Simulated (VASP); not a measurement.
# Zn (Fm-3m) in VASP: further runs, part 2 of 2

VASP 6.6.1. Earlier steps stand in the parts before.

**3. Electric field gradients, PBE**

This run uses another cell than the first one, of 15.14 Å³/atom.

Contents of INCAR:

```
SYSTEM = Zn
PREC = Accurate ; ENCUT = 400
EDIFF = 1E-8 ; ISMEAR = -1
SIGMA = 0.05 ; LREAL = .FALSE.
LASPH = .TRUE. ; NELM = 120
ALGO = Normal ; ISIF = 2
LWAVE = .FALSE. ; LCHARG = .FALSE.
GGA = PE ; LEFG = .TRUE.
NBANDS = 12 ; GGA_COMPAT = .FALSE.
```

Contents of KPOINTS:

```
regular mesh
0
G
  15 15 15
  0 0 0
```

Contents of POSCAR:

```
Zn
1.0
    0.0000000000      1.9636449970      1.9636449970
    1.9636449970      0.0000000000      1.9636449970
    1.9636449970      1.9636449970      0.0000000000
Zn
1
Direct
    0.0000000000      0.0000000000      0.0000000000
```

Potentials or basis: VASP PAW PBE potentials, release 64 (Zn).

Launch:

```bash
cat potpaw_PBE.64/Zn/POTCAR > POTCAR
mpirun -np 1 vasp_std > vasp.out
```

OUTCAR:

```text
SYSTEM = Zn
   PREC = Accurate
   ENCUT = 400
   EDIFF = 1E-8
   ISMEAR = -1
   LREAL = .FALSE.
   LASPH = .TRUE.
   NELM = 120
   ISIF = 2
   GGA = PE

 ion  position               nearest neighbor table
   1  0.000  0.000  0.000-

  LATTYP: Found a face centered cubic cell.
 ALAT       =     3.9272899940

  Lattice vectors:

 A1 = (   0.0000000000,   1.9636449970,   1.9636449970)
 A2 = (   1.9636449970,   0.0000000000,   1.9636449970)
 A3 = (   1.9636449970,   1.9636449970,   0.0000000000)

Analysis of symmetry for initial positions (statically):
=====================================================================
 Subroutine PRICEL returns:
 Original cell was already a primitive cell.

 Routine SETGRP: Setting up the symmetry group for a
 face centered cubic supercell.

 Subroutine GETGRP returns: Found 48 space group operations
 (whereof 48 operations were pure point group operations)
 out of a pool of 48 trial point group operations.

The static configuration has the point symmetry O_h .

Analysis of symmetry for dynamics (positions and initial velocities):
=====================================================================
 Subroutine PRICEL returns:
 Original cell was already a primitive cell.

 Routine SETGRP: Setting up the symmetry group for a
 face centered cubic supercell.

 Subroutine GETGRP returns: Found 48 space group operations
 (whereof 48 operations were pure point group operations)
 out of a pool of 48 trial point group operations.

The dynamic configuration has the point symmetry O_h .

 Subroutine INISYM returns: Found 48 space group operations
 (whereof 48 operations are pure point group operations),
 and found     1 'primitive' translations

----------------------------------------------------------------------------------------

                                     Primitive cell

  volume of cell :      15.1432

  direct lattice vectors                    reciprocal lattice vectors
     0.000000000  1.963644997  1.963644997    -0.254628510  0.254628510  0.254628510
     1.963644997  0.000000000  1.963644997     0.254628510 -0.254628510  0.254628510
     1.963644997  1.963644997  0.000000000     0.254628510  0.254628510 -0.254628510

  length of vectors
     2.777013386  2.777013386  2.777013386     0.441029517  0.441029517  0.441029517

  position of ions in fractional coordinates (direct lattice)
     0.000000000  0.000000000  0.000000000

  ion indices of the primitive-cell ions
   primitive index   ion index
                 1           1

----------------------------------------------------------------------------------------

 KPOINTS: regular mesh

Automatic generation of k-mesh.
 Grid dimensions read from file:
 generate k-points for:   15   15   15

 Generating k-lattice:

  Cartesian coordinates                     Fractional coordinates (reciprocal lattice)
    -0.016975234  0.016975234  0.016975234     0.066666667  0.000000000  0.000000000
     0.016975234 -0.016975234  0.016975234     0.000000000  0.066666667  0.000000000
     0.016975234  0.016975234 -0.016975234     0.000000000  0.000000000  0.066666667

[... 66 lines left out ...]
   PSTRESS=    0.0 pullay stress
   NELECT =      12.0000    total number of electrons
   NUPDOWN=      -1.0000    fix difference up-down
   EMIN   =  10.00;   EMAX   =-10.00  energy-range for DOS
   EFERMI =   0.00;   METHOD = LEGACY
   ISMEAR =    -1;   SIGMA  =   0.05  broadening in eV -4-tet -1-fermi 0-gaus
   EFERMI_NEDOS =   21; number of points for ismear=-14 and -15
   IALGO  =     38    algorithm
   IMIX   =      4    mixing-type and parameters
     AMIX     =   0.40;   BMIX     =  1.00
     AMIX_MAG =   1.60;   BMIX_MAG =  1.00
  volume/ion in A,a.u.               =      15.14       102.19
  Fermi-wavevector in a.u.,A,eV,Ry     =   1.514941  2.862823 31.225983  2.295045
  Thomas-Fermi vector in A             =   2.624531
   LORBIT       =      0    0 simple, 1 ext, 2 COOP (PROOUT), +10 PAW based schemes
   GGA     = PE    functional components
   LHFCALC =     F    Hartree Fock is set to
   AEXX    =    0.0000 exact exchange contribution
   IVDW    =     0    specifies the selected vdW correction
   LEPSILON=     F    determine dielectric tensor
   LRPA    =     F    only Hartree local field effects (RPA)
 non-spin polarized calculation
  energy-cutoff  :      400.00
  volume of cell :       15.14
 maximum number of plane-waves:       291
 NGX is ok and might be reduce to    18
   NGX =  9   NGY =  9   NGZ =  9

 number of electron      12.0000022 magnetization

 Free energy of the ion-electron system (eV)
  ---------------------------------------------------
  ext. energy  EPLUGINS =         0.00000000
  ---------------------------------------------------
  free energy    TOTEN  =        -1.08434082 eV

  energy without entropy =       -1.08201276  energy(sigma->0) =       -1.08317679

 E-fermi :   3.0686     XC(G=0): -11.5863

 val. band max:        3.0191834204   @ k =   0.4667   0.0667   0.0000
 cond. band min:       3.1578853501   @ k =  -0.3333   0.4000   0.2000
 fundamental gap:      0.1387019297
 Fermi energy:         3.0686247869

 k-point     1 :       0.0000    0.0000    0.0000
  band No.  band energies     occupation
      1      -7.2728      2.00000
      2      -4.5274      2.00000
      3      -4.5274      2.00000
      4      -4.5274      2.00000
      5      -4.1468      2.00000
      6      -4.1468      2.00000
      7      21.3883      0.00000
      8      21.3883      0.00000
      9      21.3883      0.00000
     10      22.0024      0.00000
     11      24.1666      0.00000
     12      24.1666      0.00000
[... 331 lines left out ...]
 k-point    24 :       0.2000    0.1333    0.0000
  band No.  band energies     occupation
      1      -6.1187      2.00000
      2      -4.6750      2.00000
      3      -4.3859      2.00000
      4      -4.3741      2.00000
      5      -4.2112      2.00000
      6      -4.0760      2.00000
      7      15.1149      0.00000
      8      16.8470      0.00000
      9      18.7768      0.00000
     10      20.3976      0.00000
     11      21.2214      0.00000
     12      28.4182      0.00000

 [... further k-points ...]
[... 5 lines left out ...]
  --------------------------------------------------------------------------------------
  -------------------------------------------------------------------------------------
  Total       -0.0291472     -0.0291472     -0.0291472      0.0000000      0.0000000      0.0000000
  in kB       -3.0838196     -3.0838196     -3.0838196      0.0000000      0.0000000      0.0000000
  external PRESSURE =      -3.0838196 kB  Pullay stress =       0.0000000 kB

 VOLUME and BASIS-vectors are now :
 -----------------------------------------------------------------------------
  energy-cutoff  :      400.00
  volume of cell :       15.14
      direct lattice vectors                 reciprocal lattice vectors
     0.000000000  1.963644997  1.963644997    -0.254628510  0.254628510  0.254628510
     1.963644997  0.000000000  1.963644997     0.254628510 -0.254628510  0.254628510
     1.963644997  1.963644997  0.000000000     0.254628510  0.254628510 -0.254628510

 POSITION                                       TOTAL-FORCE (eV/Angst)
 -----------------------------------------------------------------------------------
      0.00000      0.00000      0.00000        -0.000000      0.000000      0.000000
 -----------------------------------------------------------------------------------
    total drift:                                0.000000     -0.000000      0.000000

  FREE ENERGIE OF THE ION-ELECTRON SYSTEM (eV)
  ---------------------------------------------------
  free  energy   TOTEN  =        -1.0843408171 eV

  energy  without entropy=       -1.0820127640  energy(sigma->0) =       -1.08317679

 Electric field gradients (V/A^2)
---------------------------------------------------------------------
 ion       V_xx      V_yy      V_zz      V_xy      V_xz      V_yz
---------------------------------------------------------------------
   1      -0.000    -0.000     0.000     0.004     0.004     0.004
---------------------------------------------------------------------

 Electric field gradients after diagonalization (V/A^2)
 (convention: |V_zz| > |V_xx| > |V_yy|)
----------------------------------------------------------------------
 ion       V_xx      V_yy      V_zz     asymmetry (V_yy - V_xx)/ V_zz
----------------------------------------------------------------------
   1      -0.004    -0.004     0.007       0.000
----------------------------------------------------------------------

           NMR quadrupolar parameters

 Cq : quadrupolar parameter    Cq=e*Q*V_zz/h
 eta: asymmetry parameters     (V_yy - V_xx)/ V_zz
 Q  : nuclear electric quadrupole moment in mb (millibarn)
----------------------------------------------------------------------
 ion       Cq(MHz)       eta       Q (mb)
----------------------------------------------------------------------
   1       0.000       0.000       1.000
----------------------------------------------------------------------
```

Run time: 12 s. Hardware: 1 thread of Intel Xeon 8481C, shared host; peak memory 0.12 GiB.

Results:

```
Free energy                             : -1.0843 eV
Pressure                                : -0.3 GPa
Band gap on the k mesh                  : zero (bands 6 and 7 overlap by 3.04 eV)
Largest electric field gradient by atom : under 0.05 V/Å² on every atom
```

**4. Electric field gradients, PBE**

This run uses another cell than the first one, of 15.14 Å³/atom.

Contents of INCAR:

```
ALGO = Normal ; EDIFF = 1E-8
ENCUT = 400 ; GGA = PE
GGA_COMPAT = False ; ISIF = 2
ISMEAR = -1 ; LASPH = True
LCHARG = False ; LEFG = True
LREAL = False ; LWAVE = False
NBANDS = 12 ; NELM = 120
PREC = Accurate ; SIGMA = 0.05
```

Contents of KPOINTS:

```
k-points
0
Gamma
  15 15 15
```

POSCAR is that of step 3.

Potentials or basis: VASP PAW PBE potentials, release 64 (Zn).

Launch:

```bash
cat potpaw_PBE.64/Zn/POTCAR > POTCAR
mpirun -np 1 vasp_std > vasp.out
```

OUTCAR:

```text
EDIFF = 1E-8
   ENCUT = 400
   GGA = PE
   ISIF = 2
   ISMEAR = -1
   LASPH = True
   LREAL = False
   NELM = 120
   PREC = Accurate

 ion  position               nearest neighbor table
   1  0.000  0.000  0.000-

  LATTYP: Found a face centered cubic cell.
 ALAT       =     3.9272899940

  Lattice vectors:

 A1 = (   0.0000000000,   1.9636449970,   1.9636449970)
 A2 = (   1.9636449970,   0.0000000000,   1.9636449970)
 A3 = (   1.9636449970,   1.9636449970,   0.0000000000)

Analysis of symmetry for initial positions (statically):
=====================================================================
 Subroutine PRICEL returns:
 Original cell was already a primitive cell.

 Routine SETGRP: Setting up the symmetry group for a
 face centered cubic supercell.

 Subroutine GETGRP returns: Found 48 space group operations
 (whereof 48 operations were pure point group operations)
 out of a pool of 48 trial point group operations.

The static configuration has the point symmetry O_h .

Analysis of symmetry for dynamics (positions and initial velocities):
=====================================================================
 Subroutine PRICEL returns:
 Original cell was already a primitive cell.

 Routine SETGRP: Setting up the symmetry group for a
 face centered cubic supercell.

 Subroutine GETGRP returns: Found 48 space group operations
 (whereof 48 operations were pure point group operations)
 out of a pool of 48 trial point group operations.

The dynamic configuration has the point symmetry O_h .

 Subroutine INISYM returns: Found 48 space group operations
 (whereof 48 operations are pure point group operations),
 and found     1 'primitive' translations

----------------------------------------------------------------------------------------

                                     Primitive cell

  volume of cell :      15.1432

  direct lattice vectors                    reciprocal lattice vectors
     0.000000000  1.963644997  1.963644997    -0.254628510  0.254628510  0.254628510
     1.963644997  0.000000000  1.963644997     0.254628510 -0.254628510  0.254628510
     1.963644997  1.963644997  0.000000000     0.254628510  0.254628510 -0.254628510

  length of vectors
     2.777013386  2.777013386  2.777013386     0.441029517  0.441029517  0.441029517

  position of ions in fractional coordinates (direct lattice)
     0.000000000  0.000000000  0.000000000

  ion indices of the primitive-cell ions
   primitive index   ion index
                 1           1

----------------------------------------------------------------------------------------

 KPOINTS: k-points

Automatic generation of k-mesh.
 Grid dimensions read from file:
 generate k-points for:   15   15   15

 Generating k-lattice:

  Cartesian coordinates                     Fractional coordinates (reciprocal lattice)
[... 65 lines left out ...]
   NFREE  =      0    steps in history (QN), initial steepest desc. (CG)
   ISIF   =      2    stress and relaxation
   ISYM   =      2    0-nonsym 1-usesym 2-fastsym
   POTIM  = 0.5000    time-step for ionic-motion
   TEBEG  =    0.0;   TEEND  =   0.0 temperature during run
   PSTRESS=    0.0 pullay stress
   NELECT =      12.0000    total number of electrons
   NUPDOWN=      -1.0000    fix difference up-down
   EMIN   =  10.00;   EMAX   =-10.00  energy-range for DOS
   EFERMI =   0.00;   METHOD = LEGACY
   ISMEAR =    -1;   SIGMA  =   0.05  broadening in eV -4-tet -1-fermi 0-gaus
   EFERMI_NEDOS =   21; number of points for ismear=-14 and -15
   IALGO  =     38    algorithm
   IMIX   =      4    mixing-type and parameters
     AMIX     =   0.40;   BMIX     =  1.00
     AMIX_MAG =   1.60;   BMIX_MAG =  1.00
  volume/ion in A,a.u.               =      15.14       102.19
  Fermi-wavevector in a.u.,A,eV,Ry     =   1.514941  2.862823 31.225983  2.295045
  Thomas-Fermi vector in A             =   2.624531
   LORBIT       =      0    0 simple, 1 ext, 2 COOP (PROOUT), +10 PAW based schemes
   GGA     = PE    functional components
   LHFCALC =     F    Hartree Fock is set to
   AEXX    =    0.0000 exact exchange contribution
   IVDW    =     0    specifies the selected vdW correction
   LEPSILON=     F    determine dielectric tensor
   LRPA    =     F    only Hartree local field effects (RPA)
 non-spin polarized calculation
  energy-cutoff  :      400.00
  volume of cell :       15.14
 maximum number of plane-waves:       291
 NGX is ok and might be reduce to    18
   NGX =  9   NGY =  9   NGZ =  9

 number of electron      12.0000022 magnetization

 Free energy of the ion-electron system (eV)
  ---------------------------------------------------
  ext. energy  EPLUGINS =         0.00000000
  ---------------------------------------------------
  free energy    TOTEN  =        -1.08434082 eV

  energy without entropy =       -1.08201276  energy(sigma->0) =       -1.08317679

 E-fermi :   3.0686     XC(G=0): -11.5863

 val. band max:        3.0191834204   @ k =   0.4667   0.0667   0.0000
 cond. band min:       3.1578853501   @ k =  -0.3333   0.4000   0.2000
 fundamental gap:      0.1387019297
 Fermi energy:         3.0686247869

 k-point     1 :       0.0000    0.0000    0.0000
  band No.  band energies     occupation
      1      -7.2728      2.00000
      2      -4.5274      2.00000
      3      -4.5274      2.00000
      4      -4.5274      2.00000
      5      -4.1468      2.00000
      6      -4.1468      2.00000
      7      21.3883      0.00000
      8      21.3883      0.00000
      9      21.3883      0.00000
     10      22.0024      0.00000
     11      24.1666      0.00000
     12      24.1666      0.00000
[... 331 lines left out ...]
 k-point    24 :       0.2000    0.1333    0.0000
  band No.  band energies     occupation
      1      -6.1187      2.00000
      2      -4.6750      2.00000
      3      -4.3859      2.00000
      4      -4.3741      2.00000
      5      -4.2112      2.00000
      6      -4.0760      2.00000
      7      15.1149      0.00000
      8      16.8470      0.00000
      9      18.7768      0.00000
     10      20.3976      0.00000
     11      21.2214      0.00000
     12      28.4182      0.00000

 [... further k-points ...]
[... 5 lines left out ...]
  --------------------------------------------------------------------------------------
  -------------------------------------------------------------------------------------
  Total       -0.0291472     -0.0291472     -0.0291472      0.0000000      0.0000000      0.0000000
  in kB       -3.0838196     -3.0838196     -3.0838196      0.0000000      0.0000000      0.0000000
  external PRESSURE =      -3.0838196 kB  Pullay stress =       0.0000000 kB

 VOLUME and BASIS-vectors are now :
 -----------------------------------------------------------------------------
  energy-cutoff  :      400.00
  volume of cell :       15.14
      direct lattice vectors                 reciprocal lattice vectors
     0.000000000  1.963644997  1.963644997    -0.254628510  0.254628510  0.254628510
     1.963644997  0.000000000  1.963644997     0.254628510 -0.254628510  0.254628510
     1.963644997  1.963644997  0.000000000     0.254628510  0.254628510 -0.254628510

 POSITION                                       TOTAL-FORCE (eV/Angst)
 -----------------------------------------------------------------------------------
      0.00000      0.00000      0.00000        -0.000000      0.000000      0.000000
 -----------------------------------------------------------------------------------
    total drift:                                0.000000     -0.000000      0.000000

  FREE ENERGIE OF THE ION-ELECTRON SYSTEM (eV)
  ---------------------------------------------------
  free  energy   TOTEN  =        -1.0843408171 eV

  energy  without entropy=       -1.0820127640  energy(sigma->0) =       -1.08317679

 Electric field gradients (V/A^2)
---------------------------------------------------------------------
 ion       V_xx      V_yy      V_zz      V_xy      V_xz      V_yz
---------------------------------------------------------------------
   1      -0.000    -0.000     0.000     0.004     0.004     0.004
---------------------------------------------------------------------

 Electric field gradients after diagonalization (V/A^2)
 (convention: |V_zz| > |V_xx| > |V_yy|)
----------------------------------------------------------------------
 ion       V_xx      V_yy      V_zz     asymmetry (V_yy - V_xx)/ V_zz
----------------------------------------------------------------------
   1      -0.004    -0.004     0.007       0.000
----------------------------------------------------------------------

           NMR quadrupolar parameters

 Cq : quadrupolar parameter    Cq=e*Q*V_zz/h
 eta: asymmetry parameters     (V_yy - V_xx)/ V_zz
 Q  : nuclear electric quadrupole moment in mb (millibarn)
----------------------------------------------------------------------
 ion       Cq(MHz)       eta       Q (mb)
----------------------------------------------------------------------
   1       0.000       0.000       1.000
----------------------------------------------------------------------
```

It took 18 s on 1 thread of Intel Xeon 8481C, shared host; peak memory 0.12 GiB.

What came out:

| Property | Result |
| --- | --- |
| Free energy | -1.0843 eV |
| Pressure | -0.3 GPa |
| Band gap on the k mesh | zero (bands 6 and 7 overlap by 3.04 eV) |
| Largest electric field gradient by atom | under 0.05 V/Å² on every atom |

Levels at points of the mesh, in eV from the Fermi level:
```
           k point  band 3  band 4  band 5  band 6  band 7  band 8  band 9  band 10
(0.00, 0.00, 0.00)   -7.60   -7.60   -7.22   -7.22   18.32   18.32   18.32    18.93
```

The gap in the log of VASP goes by the Fermi energy; the results here count the filled bands.